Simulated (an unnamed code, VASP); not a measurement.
## InAs in VASP and in the unnamed code

File POSCAR:

```
InAs
1.0
    0.1313846182      3.0637914724      3.0637914724
    3.0637914724      0.1313846182      3.0637914724
    3.0637914724      3.0637914724      0.1313846182
In As
1 1
Direct
    0.0036973268      0.0036973268      0.0036973268
    0.2463026732      0.2463026732      0.2463026732
```

The input INCAR.step1:

```
SYSTEM = InAs
ALGO = Normal
EDIFF = 1E-4
ENCUT = 520
GGA = PE
ISMEAR = -1
LASPH = .TRUE.
LCHARG = .FALSE.
LREAL = .FALSE.
LWAVE = .TRUE.
NBANDS = 16
NELM = 80
PREC = Accurate
SIGMA = 0.02
```

The input INCAR.step2:

```
SYSTEM = InAs
ALGO = Normal
EDIFF = 1E-7
ENCUT = 520
ISIF = 2
ISMEAR = -1
ISTART = 1
LASPH = .TRUE.
LCHARG = .FALSE.
LMIXTAU = .TRUE.
LREAL = .FALSE.
LWAVE = .FALSE.
METAGGA = R2SCAN
NBANDS = 16
NELM = 80
PREC = Accurate
SIGMA = 0.02
```

The input KPOINTS:

```
k-points
0
G
  8 8 8
  0 0 0
```

Input for the unnamed code:

```yaml
crystal:
  lattice:
    - [0.1313846182, 3.0637914724, 3.0637914724]
    - [3.0637914724, 0.1313846182, 3.0637914724]
    - [3.0637914724, 3.0637914724, 0.1313846182]
  atoms:
    - { symbol: In, position: [0.0036973268, 0.0036973268, 0.0036973268] }
    - { symbol: As, position: [0.2463026732, 0.2463026732, 0.2463026732] }
kpoints:
  mp_grid: { grid: [8, 8, 8] }
  band_path:
    path:
      - [0.0, 0.0, 0.0]
      - [-0.5, -0.5, 0.0]
      - [-0.375, -0.375, 0.25]
      - [-0.375, 0.0, 0.375]
      - [0.0, 0.0, 0.5]
      - [-0.5, -0.25, 0.25]
    npoints: 1
hamiltonian:
  xc: r2scan
scf:
  occupations: { method: fermi_dirac, width: 0.02 }
  n_extra_bands: 4
output:
  forces: true
  stress: true
  eigenvalues: true
```

Change from the starting cell: epitaxial_111 strain -4.0%.

Alike in both runs: task single point; functional r2SCAN; k mesh 8 × 8 × 8; occupations fermi-dirac, width 0.02 eV; no spin polarisation.

```csv
,VASP,unnamed code
version,VASP 6.6.1,unnamed code
potentials or method,"VASP PAW PBE potentials, release 64 (In_d, As)","plane waves, PAW"
plane-wave cutoff (eV),520,500
valence electrons in the cell,18,28
```

The unnamed code gave:

| Quantity | Value |
| --- | --- |
| pressure (GPa) | 3.7 |
| traceless stress, the component that is largest in VASP (GPa) | -1.84 |

Problem. What did VASP give for the same quantities?

Solution. Pressure (GPa): 3.7; traceless stress, the component that is largest in VASP (GPa): -1.85.

VASP's potentials were made for PBE, not for r2SCAN. The functional is the same, so the differences come from potentials, cutoffs and numerics. VASP's potentials hold 18 valence electrons a cell and the unnamed code's 28, so a difference there can come from the potentials and not from the codes.
